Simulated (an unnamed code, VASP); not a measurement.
# La2Zr2O: VASP beside the unnamed code

```
La Zr O
1.0
     3.42237    0.00000    0.00000
    -1.71119    2.96386    0.00000
     0.00000    0.00000   11.62117
La Zr O
2 2 1
Direct
  0.66667 0.33333 0.64443
  0.33333 0.66667 0.35557
  0.66667 0.33333 0.10462
  0.33333 0.66667 0.89538
  0.00000 0.00000 0.00000
```

Change from the starting cell: species swapped into the BaCd2Sb2 type (P-3m1, No. 164).

Alike in both runs: task single point; functional PBE; k mesh 6 × 6 × 2; occupations gaussian, width 0.1 eV; collinear spin.

|  | VASP | unnamed code |
| --- | --- | --- |
| version | VASP 6.6.1 | unnamed code |
| potentials or method | VASP PAW PBE potentials, release 64 (La, Zr_sv, O) | scalar-relativistic, plane waves, PAW |
| plane-wave cutoff (eV) | 600 | 420 |
| valence electrons in the cell | 52 | 52 |

The unnamed code gave:

* gap on the k mesh at the Fermi level (eV): none
* pressure (GPa): 0.1
* traceless stress, the component that is largest in VASP (GPa): 0.14
* rms of the force components (eV/Å): 0.008
* net moment per atom (μB): 0.00

Problem. Which values does VASP return?

Solution. gap on the k mesh at the Fermi level (eV): none; pressure (GPa): 0.2; traceless stress, the component that is largest in VASP (GPa): 0.16; rms of the force components (eV/Å): 0.014; net moment per atom (μB): 0.00.

Atom by atom the forces differ by 0.006 eV/Å (rms over components). A gap of «none» marks a metal or a gap that the smearing closes. With one functional, cell and mesh, what is left measures potentials, basis and numerics. The unnamed code's warnings: seeded moment not kept.

Spin-orbit coupling is off throughout.

Cost of the runs:

|  | VASP | unnamed code |
| --- | --- | --- |
| wall time | not given | 18 s |
| run on | 1 core | 1 thread |
| processor | virtual AMD Turin | Intel Xeon Platinum 8259CL (Skylake/Cascade Lake) |
| launch command | `mpirun -np 1 vasp_std > vasp.out` | `dft run input.yaml --threads 1 --pin off --max-ram 2560MiB --backend cpu --events-out ev --progress --plain --runs-dir out` |

Each run was timed once on a host shared with other jobs, which can slow it. A time includes anything else that the run computed. The unnamed code was a development build. These times show the scale of the cost.
